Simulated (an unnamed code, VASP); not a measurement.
# Two plane-wave programs on BN

```
CELL_PARAMETERS angstrom
2.50884 0.00000 0.00000
-1.25442 2.17272 0.00000
0.00000 0.00000 28.00000
ATOMIC_POSITIONS crystal
B 0.33333 0.66667 0.50000
N 0.66667 0.33333 0.50000
```

Alike in both runs: functional PBE; dispersion D3(BJ); k mesh 12 × 12 × 1; occupations gaussian, width 0.02 eV; no spin polarisation.

The unnamed code relaxed the structure, and its values are those at the end. VASP's run is a single point on that final structure, the one shown.

```csv
,VASP,unnamed code
version,VASP 6.6.1,unnamed code
potentials or method,"VASP PAW PBE potentials, release 64 (B, N), cutoff 520 eV","scalar-relativistic, plane waves, PAW"
valence electrons in the cell,8,8
```

VASP gave:

```
gap on the k mesh at the Fermi level (eV) : 4.67
least direct gap on the mesh (eV)         : 4.67
```

Q: Which values does the unnamed code return?

A: gap on the k mesh at the Fermi level (eV): 4.68; least direct gap on the mesh (eV): 4.68.

The unnamed code's warnings: structure snapped to symmetry.

How long it took:

- unnamed code: 5.7 s of wall time on 1 thread of an Intel Xeon Platinum 8488C (Sapphire Rapids), started by `dft run input.yaml --threads 1 --pin off --max-ram 3072MiB --backend cpu --events-out ev --progress --plain --runs-dir out`.

Each run was timed once on a shared host, so it is rough. The unnamed code's time covers its whole relaxation, of 2 steps. The unnamed code was a development build. These times show the scale of the cost.
